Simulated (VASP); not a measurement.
Si18N23 (a cell with a defect): single point with PBEsol

The system is Si18N23 (a cell with a defect).

```
CELL_PARAMETERS angstrom
7.62472 0.00000 0.00000
-3.81236 6.60320 0.00000
0.00000 0.00000 8.73130
ATOMIC_POSITIONS crystal
Si 0.16946 0.76471 0.08334
Si 0.20334 0.77427 0.38068
Si 0.20315 0.77413 0.78600
Si 0.23303 0.40982 0.08339
Si 0.23545 0.40588 0.41365
Si 0.23549 0.40595 0.75310
Si 0.59761 0.82925 0.08332
Si 0.60736 0.83791 0.41651
Si 0.60718 0.83791 0.75019
Si 0.83015 0.23659 0.24952
Si 0.83295 0.23780 0.58332
Si 0.83012 0.23659 0.91711
Si 0.76028 0.58923 0.25067
Si 0.63723 0.53100 0.58329
Si 0.76014 0.58923 0.91591
Si 0.40602 0.17718 0.24603
Si 0.40668 0.15242 0.58334
Si 0.40585 0.17709 0.92062
N 0.33420 0.67161 0.08337
N 0.34063 0.66800 0.42253
N 0.34055 0.66800 0.74412
N 0.66470 0.33095 0.25294
N 0.66223 0.32365 0.58337
N 0.66458 0.33089 0.91367
N 0.32381 0.02746 0.08332
N 0.31766 0.02389 0.41436
N 0.31731 0.02370 0.75227
N 0.97307 0.30489 0.08336
N 0.97764 0.30691 0.41866
N 0.97770 0.30706 0.74808
N 0.69953 0.67007 0.08333
N 0.69812 0.66998 0.74797
N 0.67213 0.97378 0.25017
N 0.67091 0.97690 0.58334
N 0.67187 0.97381 0.91645
N 0.02231 0.68959 0.24820
N 0.69844 0.67009 0.41872
N 0.02215 0.68977 0.91848
N 0.30527 0.33556 0.24909
N 0.34334 0.35606 0.58330
N 0.30526 0.33561 0.91764
```

- Program: VASP 6.6.1
- Task: single point
- Functional: PBEsol
- Potentials or basis: VASP PAW PBE potentials, release 64 (Si, N)
- Cutoff: 520 eV
- k mesh: 1 × 1 × 1, shifted
- Occupations: fermi-dirac, width 0.05 eV
- Spin: no spin polarisation

The largest force is 0.151 eV/Å.

Forces on the atoms (eV/Å):
```
Si  -0.001  0.107 -0.006
Si  -0.059  0.089  0.006
Si  -0.065  0.090 -0.009
Si   0.115  0.016 -0.003
Si   0.098  0.019  0.002
Si   0.103  0.014 -0.017
Si  -0.046  0.031  0.001
Si  -0.069  0.056  0.000
Si  -0.060  0.053 -0.017
Si  -0.038 -0.144  0.028
Si  -0.027 -0.127  0.015
Si  -0.043 -0.136 -0.010
Si  -0.072  0.005  0.006
Si   0.033 -0.028  0.012
Si  -0.069 -0.011  0.007
Si  -0.006 -0.034 -0.009
Si   0.038 -0.068  0.008
Si   0.006 -0.029  0.000
N    0.032  0.026 -0.004
N    0.079 -0.003  0.014
N    0.074 -0.003 -0.012
N    0.050 -0.019  0.036
N   -0.010  0.013 -0.002
N    0.051 -0.013 -0.035
N   -0.050 -0.129  0.008
N   -0.026 -0.052  0.092
N   -0.019 -0.028 -0.100
N   -0.088 -0.020 -0.012
N   -0.096 -0.027  0.003
N   -0.105 -0.037 -0.023
N    0.020 -0.024 -0.002
N    0.055 -0.033 -0.013
N    0.020  0.133 -0.022
N    0.046  0.119  0.002
N    0.031  0.132  0.036
N    0.071  0.029 -0.095
N    0.051 -0.034 -0.001
N    0.090  0.024  0.104
N   -0.021  0.017 -0.004
N   -0.076  0.011  0.011
N   -0.018  0.014  0.006
```

Levels at points of the mesh, in eV from the Fermi level:
```tsv
k point	band 90	band 91	band 92	band 93	band 94	band 95
(0.25, 0.25, 0.25)	-1.16	-1.00	-0.80	0.78	2.69	3.54
```

Wall time 10 min on 1 thread of Intel Xeon 8481C, on a shared host, peak memory 0.63 GiB.

Caveat: the cell carries a net charge on a neutralising background, which shifts energy and pressure; the cell is charged against a uniform background, so pressure and absolute levels hang on convention; the PAW data sets were made with another functional, which shifts forces and pressure a little.
